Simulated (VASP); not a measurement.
**Ir: single point with LDA**

The system is Ir.

```
Ir
1.0
     0.00000    1.90587    1.90587
     1.90587    0.00000    1.90587
     1.90587    1.90587    0.00000
Ir
1
Direct
  0.00000 0.00000 0.00000
```

```
Program                : VASP 6.6.1
Task                   : single point
Functional             : LDA
Potentials or basis    : VASP PAW LDA potentials, release 64 (Ir)
Cutoff                 : 500 eV
k mesh                 : 14 × 14 × 14
Occupations            : gaussian, width 0.1 eV
Spin                   : no spin polarisation
Dipole correction      : no
Further INCAR settings : ALGO = Normal; EDIFF = 1e-06; NBANDS = 10
```

```json
{
  "Pressure": "2.6 GPa",
  "Band gap on the k mesh": "zero (an odd number of electrons rules out a gap without spin polarisation)"
}
```

Levels at points of the mesh, in eV from the Fermi level:
| k point | band 2 | band 3 | band 4 | band 5 | band 6 | band 7 |
| --- | --- | --- | --- | --- | --- | --- |
| (0.00, 0.00, 0.00) | -3.93 | -3.93 | -3.93 | -1.12 | -1.12 | 14.41 |
| (0.50, 0.00, 0.00) | -4.03 | -4.03 | -0.66 | 1.05 | 1.05 | 7.60 |
| (0.50, 0.50, 0.00) | -7.49 | 1.04 | 1.64 | 1.64 | 1.85 | 10.93 |

Wall time 18 s on 1 thread of Intel Xeon 8259CL, on a shared host, peak memory 0.13 GiB.

Caveat: spin-orbit coupling is left out, which moves the levels of the heavy elements.
